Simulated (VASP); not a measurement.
SnS2, 3 atoms in the cell. It takes space group P-3m1 (No. 164, trigonal). Conventional cell: a = 3.577 Å, b = 3.577 Å, c = 5.769 Å, α = 90.00°, β = 90.00°, γ = 120.00°. Within 3.3 Å of Sn (site symmetry -3m) lie 6 S at 2.52 Å. S (site symmetry 3m) has 3 Sn at 2.52 Å within 3.3 Å. 

```yaml
Program: VASP 6.6.1
Task: single point
Functional: PBEsol
Potentials_or_basis: VASP PAW PBE potentials, release 64 (Sn_d, S)
Cutoff: 500 eV
k_mesh: 6 × 6 × 4
Occupations: gaussian, width 0.01 eV
Spin: no spin polarisation
Dipole_correction: no
Further_INCAR_settings: ALGO = Normal; EDIFF = 1e-06; NBANDS = 20
```

Potentials or basis: VASP PAW PBE potentials, release 64 (Sn_d, S).

Run with:

```bash
$ cat potpaw_PBE.64/Sn_d/POTCAR potpaw_PBE.64/S/POTCAR > POTCAR
$ mpirun -np 1 vasp_std > vasp.out
```

Hardware: 1 thread of Intel Xeon 8259CL (shared host).

Task: How long does it take, and how much memory?

Result: Wall time 42 s on 1 thread of Intel Xeon 8259CL, with other jobs on the host, peak memory 0.18 GiB. Counts: scf iterations 13, k points 24.
